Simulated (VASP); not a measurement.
A run of VASP 6.6.1 is set up as follows.

Contents of INCAR:

```
ALGO = Normal
EDIFF = 1E-6
ENCUT = 520
GGA = PE
ISIF = 2
ISMEAR = -1
LASPH = True
LCHARG = False
LREAL = False
LWAVE = False
NBANDS = 21
NELM = 100
PREC = Accurate
SIGMA = 0.08
```

Contents of KPOINTS:

```
k-points
0
Gamma
  12 12 7
```

POSCAR

```
CoSi
1.0
    2.9531969962      0.0000000000      0.0000000000
   -1.4765984982      2.5575436211      0.0000000000
    0.0000000000      0.0000000000      4.7392239132
Co Si
2 2
Direct
    0.0000000000      0.0000000000      0.0000000000
    0.0000000000      0.0000000000      0.5000000000
    0.3333333333      0.6666666667      0.2500000000
    0.6666666667      0.3333333333      0.7500000000
```

Potentials or basis: VASP PAW PBE potentials, release 64 (Co, Si).

Run with:

```console
$ cat potpaw_PBE.64/Co/POTCAR potpaw_PBE.64/Si/POTCAR > POTCAR
$ mpirun -np 1 vasp_std > vasp.out
```

(1) Estimate the pressure.

(2) Estimate the band gap on the k mesh.

## Answers

(1) 117.8 GPa.

(2) zero (bands 13 and 14 overlap by 3.45 eV).

Caveat: the cell stands under pressure; the run has no spin polarisation.

Cost: the PBE single point behind this (4 atoms in its input) took 18 s (wall time) on one MPI rank of Intel Xeon 6975P-C (Granite Rapids). The host was shared, so the time is rough.
